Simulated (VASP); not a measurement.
The system is NaRh.

```xyz
4
Lattice="-1.3821 -2.3280 -0.0085 4.1941 -2.3569 -0.0450 -0.0325 0.0379 5.0556" Properties=species:S:1:pos:R:3 pbc="T T T"
Na   -0.0828   -2.3762    2.6272
Na    2.8955   -2.3420    2.4195
Rh    1.4521   -2.1771    5.0647
Rh   -1.4939   -2.3842   -0.0889
```

```yaml
Program: VASP 6.6.1
Task: relaxation of cell and atoms
Functional: PBE
Potentials_or_basis: VASP PAW PBE potentials, release 64 (Na_pv, Rh_pv)
Cutoff: 600 eV
k_mesh: 8 × 4 × 4
Occupations: gaussian, width 0.2 eV
Spin: no spin polarisation
```

At the start: pressure 2.6 GPa; volume 16.46 Å³/atom.

Q: Where does the relaxation end?

A: Over 20 steps the energy falls by 43.7 meV/atom and the volume is 16.79 Å³/atom (+2.0 %); space group P1 (No. 1, to 0.1 Å) before and after.

Step by step:
```csv
step,energy change (eV),largest force (eV/Å),pressure (GPa),volume (Å³)
1,0.0000,0.7565,2.56,65.82
2,-0.0981,0.4291,-1.27,68.34
3,-0.1041,0.3564,-2.28,69.17
4,-0.1450,0.2195,-0.58,67.52
5,-0.1488,0.1929,0.24,66.86
6,-0.1576,0.1768,0.17,66.85
7,-0.1615,0.1577,0.20,66.82
8,-0.1667,0.1014,-0.08,67.11
9,-0.1682,0.0798,-0.32,67.37
10,-0.1709,0.0519,0.11,66.96
11,-0.1713,0.0538,0.34,66.74
12,-0.1720,0.0616,-0.22,67.13
13,-0.1721,0.0514,-0.06,67.02
14,-0.1728,0.0354,-0.06,67.05
15,-0.1733,0.0334,-0.05,67.09
16,-0.1728,0.0778,-0.03,67.17
17,-0.1734,0.0396,-0.06,67.11
18,-0.1740,0.0335,0.07,67.02
19,-0.1742,0.0420,0.17,66.95
20,-0.1747,0.0236,-0.09,67.17
```

Final structure:
```xyz
4
Lattice="-1.4692 -2.2934 -0.0422 4.3813 -2.2765 -0.0392 0.0017 0.0894 5.0172" Properties=species:S:1:pos:R:3 pbc="T T T"
Na   -0.0028   -2.2812    2.4610
Na    2.9076   -2.2964    2.4733
Rh    1.5741   -2.1910   -0.0373
Rh    4.2739   -2.1837    4.9762
```

Time and hardware: the PBE cell relaxation behind this (4 atoms in its input) took 33 min of wall time on one MPI rank of Intel Xeon Platinum 8259CL (Skylake/Cascade Lake). Command: `mpirun -np 1 vasp_std > vasp.out`. The host was shared, so the time is rough.
